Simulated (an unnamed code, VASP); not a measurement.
**Two plane-wave programs on Ba**

```
CELL_PARAMETERS angstrom
0.00000 4.17013 4.17013
4.17013 0.00000 4.17013
4.17013 4.17013 0.00000
ATOMIC_POSITIONS crystal
Ba 0.87500 0.87500 0.87500
Ba 0.12500 0.12500 0.12500
```

Alike in both runs: task relaxation of cell and atoms; functional PBEsol; k mesh 9 × 9 × 9; occupations fermi-dirac, width 0.05 eV; no spin polarisation.

|  | VASP | unnamed code |
| --- | --- | --- |
| version | VASP 6.6.1 | unnamed code |
| potentials or method | VASP PAW PBE potentials, release 64 (Ba_sv) | PAW with the unnamed code's default frozen-core files, scalar-relativistic |
| plane-wave cutoff (eV) | 600 | 420 |
| valence electrons in the cell | 20 | 20 |

```csv
,VASP,unnamed code,unnamed code less VASP
relaxed volume (Å³/atom),53.25,50.84,-2.409
relaxed length of the cell vector where the two differ most in proportion (Å),5.321,5.239,-0.0815
```

VASP's potentials were made for PBE, not for PBEsol.

Spin-orbit coupling is off throughout. Noted on VASP's run: the volume moved by over 15 %.

How long it took:

- unnamed code: 25 s of wall time on 1 thread of an Arm Neoverse V1, started by `dft run input.yaml --threads 1 --pin off --max-ram 2048MiB --backend cpu --events-out ev --progress --plain --runs-dir out`.

Each time is that of a single run on a host shared with other jobs, which can slow it. The unnamed code's time covers its whole relaxation, of 6 steps. The unnamed code was a development build.
